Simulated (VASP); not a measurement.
Crystal: La2SbAs3.

```
La Sb As
1.0
     4.52976    0.00000    0.00000
    -2.26488    3.92289    0.00000
     0.00000    0.00000    9.07245
La Sb As
2 1 3
Direct
  0.66667 0.33333 0.23765
  0.66667 0.33333 0.76235
  0.00000 0.00000 0.00000
  0.00000 0.00000 0.50000
  0.33333 0.66667 0.00000
  0.33333 0.66667 0.50000
```

The cell was generated, and may not be a known phase.

```yaml
Program: VASP 6.6.1
Task: relaxation of cell and atoms
Functional: PBE
Potentials_or_basis: VASP PAW PBE potentials, release 64 (La, Sb, As)
Cutoff: 600 eV
k_mesh: 6 × 6 × 2
Occupations: gaussian, width 0.1 eV
Spin: no spin polarisation
```

At the start: pressure 1.0 GPa; volume 26.87 Å³/atom.

Where does the relaxation end?

Over 11 steps the energy falls by 140.2 meV/atom and the volume is 26.15 Å³/atom (-2.7 %); space group P-6m2 (No. 187, to 0.1 Å) before and after.

The path:
```tsv
step	energy change (eV)	largest force (eV/Å)	pressure (GPa)	volume (Å³)
1	0.0000	0.8408	1.00	161.22
2	-0.5854	0.7922	-1.94	164.61
3	-0.6481	0.6875	-3.34	166.16
4	-0.6577	0.7275	-2.85	165.63
5	-0.7833	0.5433	0.98	154.26
6	-0.7873	0.5844	0.36	155.81
7	-0.8251	0.3052	0.41	155.74
8	-0.8390	0.0427	0.54	155.65
9	-0.8390	0.0214	0.54	155.65
10	-0.8390	0.0054	-0.54	158.18
11	-0.8413	0.0084	0.00	156.89
```

Final structure:
```
CELL_PARAMETERS angstrom
4.72487 0.00000 0.00000
-2.36244 4.09186 0.00000
0.00000 0.00000 8.11510
ATOMIC_POSITIONS crystal
La 0.66667 0.33333 0.25872
La 0.66667 0.33333 0.74128
Sb 0.00000 0.00000 0.00000
As 0.00000 0.00000 0.50000
As 0.33333 0.66667 0.00000
As 0.33333 0.66667 0.50000
```

The PBE cell relaxation behind this (6 atoms in its input) took 13 min (wall time) on one MPI rank of Intel Xeon Platinum 8488C (Sapphire Rapids). Launch command: `mpirun -np 1 vasp_std > vasp.out`. The host was shared, so the time is rough.
